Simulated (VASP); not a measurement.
# Mn (P6_3/mmc) in VASP: relaxation of cell and atoms with PBEsol

Aim: the relaxation of cell and atoms of Mn with PBEsol.

Everything below comes from runs of VASP 6.6.1. Logs are shortened: lines on timing, memory, paths and dates and some standing lists are left out, and cuts for length are marked.

### 1 The cell of the first run

Symmetry: P6_3/mmc, No. 194, hexagonal system. Conventional cell: a = 2.453 Å, b = 2.453 Å, c = 7.921 Å, α = 90.00°, β = 90.00°, γ = 120.00°. Within 3.2 Å of Mn (site symmetry -3m) lie 12 Mn at 2.43 to 2.45 Å. Mn (site symmetry -6m2) has 12 Mn at 2.43 to 2.45 Å within 3.2 Å.

This isn't the form of Mn at room conditions, which is a 58-atom cubic cell.

### 2 Relaxation of cell and atoms, PBEsol

Input file INCAR:

```
SYSTEM = Mn
ALGO = Fast
EDIFF = 1E-7
EDIFFG = -0.01
ENCUT = 600
GGA = PS
IBRION = 2
ISIF = 3
ISMEAR = 0
LASPH = .TRUE.
LCHARG = .FALSE.
LREAL = .FALSE.
LWAVE = .FALSE.
NELM = 80
NSW = 80
PREC = Accurate
SIGMA = 0.1
```

Input file KPOINTS:

```
k-points
0
G
  18 18 6
  0 0 0
```

Input file POSCAR:

```
Mn
1.0
    2.4530678099      0.0000000000      0.0000000000
   -1.2265339050      2.1244190406      0.0000000000
    0.0000000000      0.0000000000      7.9209282478
Mn
4
Direct
    0.0000000000      0.0000000000      0.0000000000
    0.3333333333      0.6666666667      0.2500000000
    0.0000000000      0.0000000000      0.5000000000
    0.6666666667      0.3333333333      0.7500000000
```

Potentials or basis: VASP PAW PBE potentials, release 64 (Mn_pv).

Launch:

```sh
cat potpaw_PBE.64/Mn_pv/POTCAR > POTCAR
mpirun -np 1 vasp_std > vasp.out
```

OUTCAR:

```text
SYSTEM = Mn
   EDIFF = 1E-7
   EDIFFG = -0.01
   ENCUT = 600
   GGA = PS
   IBRION = 2
   ISIF = 3
   ISMEAR = 0
   LASPH = .TRUE.
   LREAL = .FALSE.
   NELM = 80
   NSW = 80
   PREC = Accurate

 ion  position               nearest neighbor table
   1  0.000  0.000  0.000-   2 2.43   4 2.43   4 2.43   2 2.43   4 2.43   2 2.43
   2  0.333  0.667  0.250-   1 2.43   3 2.43   1 2.43   3 2.43   1 2.43   3 2.43
   3  0.000  0.000  0.500-   2 2.43   4 2.43   4 2.43   2 2.43   4 2.43   2 2.43
   4  0.667  0.333  0.750-   1 2.43   3 2.43   1 2.43   3 2.43   1 2.43   3 2.43

  LATTYP: Found a hexagonal cell.
 ALAT       =     2.4530678099
 C/A-ratio  =     3.2289887038

  Lattice vectors:

 A1 = (   2.4530678099,   0.0000000000,   0.0000000000)
 A2 = (  -1.2265339050,   2.1244190406,   0.0000000000)
 A3 = (   0.0000000000,   0.0000000000,   7.9209282478)

Analysis of symmetry for initial positions (statically):
=====================================================================
 Subroutine PRICEL returns:
 Original cell was already a primitive cell.

 Routine SETGRP: Setting up the symmetry group for a
 hexagonal supercell.

 Subroutine GETGRP returns: Found 24 space group operations
 (whereof 12 operations were pure point group operations)
 out of a pool of 24 trial point group operations.

The static configuration has the point symmetry D_3d.
 The point group associated with its full space group is D_6h.

Analysis of symmetry for dynamics (positions and initial velocities):
=====================================================================
 Subroutine PRICEL returns:
 Original cell was already a primitive cell.

 Routine SETGRP: Setting up the symmetry group for a
 hexagonal supercell.

 Subroutine GETGRP returns: Found 24 space group operations
 (whereof 12 operations were pure point group operations)
 out of a pool of 24 trial point group operations.

The dynamic configuration has the point symmetry D_3d.
 The point group associated with its full space group is D_6h.

 Subroutine INISYM returns: Found 24 space group operations
 (whereof 12 operations are pure point group operations),
 and found     1 'primitive' translations

----------------------------------------------------------------------------------------

                                     Primitive cell

  volume of cell :      41.2787

  direct lattice vectors                    reciprocal lattice vectors
     2.453067810  0.000000000  0.000000000     0.407652816  0.235358463  0.000000000
    -1.226533905  2.124419041  0.000000000     0.000000000  0.470716926  0.000000000
     0.000000000  0.000000000  7.920928248     0.000000000  0.000000000  0.126247830

  length of vectors
     2.453067810  2.453067810  7.920928248     0.470716926  0.470716926  0.126247830

  position of ions in fractional coordinates (direct lattice)
     0.000000000  0.000000000  0.000000000
     0.333333333  0.666666667  0.250000000
     0.000000000  0.000000000  0.500000000
     0.666666667  0.333333333  0.750000000

  ion indices of the primitive-cell ions
   primitive index   ion index
                 1           1
                 2           2
                 3           3
                 4           4

----------------------------------------------------------------------------------------

 KPOINTS: k-points

Automatic generation of k-mesh.
 Grid dimensions read from file:
 generate k-points for:   18   18    6

 Generating k-lattice:

  Cartesian coordinates                     Fractional coordinates (reciprocal lattice)
     0.022647379  0.013075470  0.000000000     0.055555556 -0.000000000  0.000000000
     0.000000000  0.026150940  0.000000000     0.000000000  0.055555556  0.000000000
     0.000000000  0.000000000  0.021041305     0.000000000  0.000000000  0.166666667

  Length of vectors
     0.026150940  0.026150940  0.021041305

  Shift w.r.t. Gamma in fractional coordinates (k-lattice)
     0.000000000  0.000000000  0.000000000

 Subroutine IBZKPT returns following result:
 ===========================================

 Found    148 irreducible k-points:

 Following reciprocal coordinates:
            Coordinates               Weight
  0.000000  0.000000  0.000000      1.000000
  0.055556 -0.000000  0.000000      6.000000
  0.111111 -0.000000  0.000000      6.000000
  0.166667  0.000000  0.000000      6.000000
  0.222222  0.000000  0.000000      6.000000
  0.277778  0.000000  0.000000      6.000000
[... 16 lines left out ...]
  0.333333  0.111111  0.000000     12.000000
  0.388889  0.111111  0.000000     12.000000
 [... further k-points ...]
   k-points           NKPTS =    148   k-points in BZ     NKDIM =    148   number of bands    NBANDS=     31
   number of dos      NEDOS =    301   number of ions     NIONS =      4
   total plane-waves  NPLWV =  25600
   dimension x,y,z NGX =    20 NGY =   20 NGZ =   64
   dimension x,y,z NGXF=    40 NGYF=   40 NGZF=  128
   ions per type =               4
   NGX,Y,Z   is equivalent  to a cutoff of  13.55, 13.55, 13.43 a.u.
   NGXF,Y,Z  is equivalent  to a cutoff of  27.11, 27.11, 26.86 a.u.
 SYSTEM =  Mn
   PREC   = accura    normal or accurate (medium, high low for compatibility)
   ISTART =      0    job   : 0-new  1-cont  2-samecut
   ICHARG =      2    charge: 1-file 2-atom 10-const
   ISPIN  =      1    spin polarized calculation?
   LNONCOLLINEAR =      F non collinear calculations
   LSORBIT =      F    spin-orbit coupling
   LASPH  =      T    aspherical Exc in radial PAW
   ENCUT  =  600.0 eV  44.10 Ry    6.64 a.u.   4.90  4.90 15.82*2*pi/ulx,y,z
   NELM   =     80;   NELMIN=  2; NELMDL= -5     # of ELM steps
   EDIFF  = 0.1E-06   stopping-criterion for ELM
   LREAL  =      F    real-space projection
   EDIFFG = -.1E-01   stopping-criterion for IOM
   NSW    =     80    number of steps for IOM
   IBRION =      2    ionic relax: 0-MD 1-quasi-New 2-CG
   NFREE  =      1    steps in history (QN), initial steepest desc. (CG)
   ISIF   =      3    stress and relaxation
   ISYM   =      2    0-nonsym 1-usesym 2-fastsym
   POTIM  = 0.5000    time-step for ionic-motion
   TEBEG  =    0.0;   TEEND  =   0.0 temperature during run
   PSTRESS=    0.0 pullay stress
   NELECT =      52.0000    total number of electrons
   NUPDOWN=      -1.0000    fix difference up-down
   EMIN   =  10.00;   EMAX   =-10.00  energy-range for DOS
   EFERMI =   0.00;   METHOD = LEGACY
   ISMEAR =     0;   SIGMA  =   0.10  broadening in eV -4-tet -1-fermi 0-gaus
   EFERMI_NEDOS =   21; number of points for ismear=-14 and -15
   IALGO  =     68    algorithm
   IMIX   =      4    mixing-type and parameters
     AMIX     =   0.40;   BMIX     =  1.00
     AMIX_MAG =   1.60;   BMIX_MAG =  1.00
  volume/ion in A,a.u.               =      10.32        69.64
  Fermi-wavevector in a.u.,A,eV,Ry     =   1.768075  3.341177 42.533024  3.126089
  Thomas-Fermi vector in A             =   2.835334
   LORBIT       =      0    0 simple, 1 ext, 2 COOP (PROOUT), +10 PAW based schemes
   GGA     = PS    functional components
   LHFCALC =     F    Hartree Fock is set to
   AEXX    =    0.0000 exact exchange contribution
   IVDW    =     0    specifies the selected vdW correction
   LEPSILON=     F    determine dielectric tensor
   LRPA    =     F    only Hartree local field effects (RPA)
 conjugate gradient relaxation of ions
 non-spin polarized calculation
 RMM-DIIS sequential band-by-band and
 Gauss-broadening in eV      SIGMA  =   0.10
  energy-cutoff  :      600.00
  volume of cell :       41.28
 maximum number of plane-waves:      1410
 NGX is ok and might be reduce to    20
   NGX =  9   NGY =  9   NGZ = 31

--------------------------------------- Ionic step        1  -------------------------------------------

 number of electron      52.0000003 magnetization

 Free energy of the ion-electron system (eV)
  ---------------------------------------------------
  ext. energy  EPLUGINS =         0.00000000
  ---------------------------------------------------
  free energy    TOTEN  =       -38.84057237 eV

  energy without entropy =      -38.81780761  energy(sigma->0) =      -38.82918999

------------------------ aborting loop because EDIFF is reached ----------------------------------------

  FORCE on cell =-STRESS in cart. coord.  units (eV):
  Direction    XX          YY          ZZ          XY          YZ          ZX
  --------------------------------------------------------------------------------------
  -------------------------------------------------------------------------------------
  Total       -0.0035096     -0.0035096     -0.1251675      0.0000000      0.0000000      0.0000000
  in kB       -0.1362203     -0.1362203     -4.8582108      0.0000000      0.0000000      0.0000000
  external PRESSURE =      -1.7102171 kB  Pullay stress =       0.0000000 kB

 VOLUME and BASIS-vectors are now :
 -----------------------------------------------------------------------------
  energy-cutoff  :      600.00
  volume of cell :       41.28
      direct lattice vectors                 reciprocal lattice vectors
     2.453067810  0.000000000  0.000000000     0.407652816  0.235358463  0.000000000
    -1.226533905  2.124419041  0.000000000     0.000000000  0.470716926  0.000000000
     0.000000000  0.000000000  7.920928248     0.000000000  0.000000000  0.126247830
[... 39 lines left out ...]
 POSITION                                       TOTAL-FORCE (eV/Angst)
 -----------------------------------------------------------------------------------
      0.00000      0.00000      0.00000         0.000000     -0.000000     -0.000000
     -0.00000      1.41622      1.97724        -0.000000     -0.000000      0.000000
      0.00000      0.00000      3.95449         0.000000     -0.000000     -0.000000
      1.22648      0.70811      5.93173         0.000000      0.000000     -0.000000
 -----------------------------------------------------------------------------------
    total drift:                                0.000000     -0.000000      0.000000

  FREE ENERGIE OF THE ION-ELECTRON SYSTEM (eV)
  ---------------------------------------------------
  free  energy   TOTEN  =       -38.8405909787 eV

  energy  without entropy=      -38.8177587322  energy(sigma->0) =      -38.82917486

--------------------------------------- Ionic step        3  -------------------------------------------

 number of electron      52.0000001 magnetization

 Free energy of the ion-electron system (eV)
  ---------------------------------------------------
  ext. energy  EPLUGINS =         0.00000000
  ---------------------------------------------------
  free energy    TOTEN  =       -38.84062576 eV

  energy without entropy =      -38.81782334  energy(sigma->0) =      -38.82922455

 E-fermi :  10.8635     XC(G=0): -14.4428

 val. band max:       10.8621994903   @ k =   0.3333   0.0556   0.3333
 cond. band min:      10.8635628967   @ k =   0.1111  -0.0000   0.0000
 fundamental gap:      0.0013634065
 Fermi energy:        10.8634655636

 k-point     1 :       0.0000    0.0000    0.0000
  band No.  band energies     occupation
      1     -37.4217      2.00000
      2     -37.0181      2.00000
      3     -36.9363      2.00000
      4     -36.6420      2.00000
      5     -36.6420      2.00000
      6     -36.5862      2.00000
[... 805 lines left out ...]
     30      12.6109      0.00000
     31      12.8318      0.00000

 [... further k-points ...]

------------------------ aborting loop because EDIFF is reached ----------------------------------------

  FORCE on cell =-STRESS in cart. coord.  units (eV):
  Direction    XX          YY          ZZ          XY          YZ          ZX
  --------------------------------------------------------------------------------------
  -------------------------------------------------------------------------------------
  Total        0.0342164      0.0342164     -0.0058821     -0.0000000     -0.0000000      0.0000000
  in kB        1.3292394      1.3292394     -0.2285089     -0.0000000     -0.0000000      0.0000000
  external PRESSURE =       0.8099899 kB  Pullay stress =       0.0000000 kB

 VOLUME and BASIS-vectors are now :
 -----------------------------------------------------------------------------
  energy-cutoff  :      600.00
  volume of cell :       41.24
      direct lattice vectors                 reciprocal lattice vectors
     2.453010308  0.000000000  0.000000000     0.407662372  0.235363980  0.000000000
    -1.226505154  2.124369243 -0.000000000    -0.000000000  0.470727960  0.000000000
     0.000000000  0.000000000  7.914306351    -0.000000000  0.000000000  0.126353461

 POSITION                                       TOTAL-FORCE (eV/Angst)
 -----------------------------------------------------------------------------------
      0.00000      0.00000      0.00000         0.000000     -0.000000      0.000000
     -0.00000      1.41625      1.97858         0.000000      0.000000     -0.000000
      0.00000      0.00000      3.95715         0.000000     -0.000000      0.000000
      1.22651      0.70812      5.93573        -0.000000     -0.000000      0.000000
 -----------------------------------------------------------------------------------
    total drift:                                0.000000     -0.000000      0.000000

  FREE ENERGIE OF THE ION-ELECTRON SYSTEM (eV)
  ---------------------------------------------------
  free  energy   TOTEN  =       -38.8406257601 eV

  energy  without entropy=      -38.8178233387  energy(sigma->0) =      -38.82922455

 reached required accuracy - stopping structural energy minimisation
```

Wall time 11 min (1 thread of Intel Xeon 8259CL, shared host); peak memory 0.29 GiB.

Results:

```
Free energy                           : -38.8406 eV
Relaxed volume                        : 10.31 Å³/atom
Relaxed cell                          : a = 2.453 Å, b = 2.453 Å, c = 7.914 Å, α = 90.00°, β = 90.00°, γ = 120.00°
Space group after relaxing (to 0.1 Å) : P6_3/mmc (No. 194)
Energy gained by relaxing             : 0.0 meV/atom
Ionic steps                           : 3
Pressure after relaxing               : 0.1 GPa
Band gap on the k mesh                : zero (bands 26 and 27 overlap by 2.28 eV)
```

Stress tensor (GPa, compression positive):
```
 0.13  0.00  0.00
 0.00  0.13  0.00
 0.00  0.00 -0.02
```

Final structure:
```
Mn
1.0
     2.45301    0.00000    0.00000
    -1.22651    2.12437    0.00000
     0.00000    0.00000    7.91431
Mn
4
Cartesian
  0.0000 0.0000 0.0000
  0.0000 1.4162 1.9786
  0.0000 0.0000 3.9572
  1.2265 0.7081 5.9357
```

Levels at points of the mesh, in eV from the Fermi level:
```csv
k point,band 23,band 24,band 25,band 26,band 27,band 28,band 29,band 30
"(0.00, 0.00, 0.00)",-1.07,-0.82,-0.82,-0.74,-0.74,0.25,0.25,0.73
"(0.50, 0.00, 0.00)",-0.58,0.11,0.12,1.41,1.85,1.86,1.96,1.98
"(0.00, 0.00, 0.50)",-0.96,-0.96,-0.96,-0.96,-0.69,-0.69,0.53,0.53
"(0.50, 0.00, 0.50)",-0.44,-0.44,0.25,0.25,1.37,1.37,1.89,1.89
```

Caveat: the PAW data sets were made with another functional, which shifts forces and pressure a little; the run has no spin polarisation.
